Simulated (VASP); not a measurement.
A run of VASP 6.6.1 is set up as follows.

File INCAR:

```
SYSTEM = In
  PREC = Accurate
  ENCUT = 520
  EDIFF = 1E-6
  ISMEAR = -1
  SIGMA = 0.05
  LREAL = .False.
  LASPH = .True.
  NELM = 80
  ALGO = Normal
  ISIF = 2
  LWAVE = .False.
  LCHARG = .False.
  GGA = PE
  NBANDS = 20
```

The input KPOINTS:

```
Automatic mesh
0
Gamma
  14 14 8
  0 0 0
```

POSCAR

```
In
1.0
    3.3549371347      0.0000000000      0.0000000000
   -1.6774685673      2.9054607868      0.0000000000
    0.0000000000      0.0000000000      5.6915475927
In
2
Direct
    0.3333333333      0.6666666667      0.2500000000
    0.6666666667      0.3333333333      0.7500000000
```

Potentials or basis: VASP PAW PBE potentials, release 64 (In_d).

The run is started by

```sh
$ cat potpaw_PBE.64/In_d/POTCAR > POTCAR
$ mpirun -np 1 vasp_std > vasp.out
```

(1) Estimate the band gap on the k mesh.

(2) Predict the pressure.

Answers

(1) zero (bands 13 and 14 overlap by 5.69 eV).

(2) -0.1 GPa.

Caveat: spin-orbit coupling is left out, which moves the levels of the heavy elements.

The PBE single point behind this (2 atoms in its input) took 50 s of wall time on one MPI rank of AMD EPYC 9R45 (Zen 5). The host was shared with other jobs.
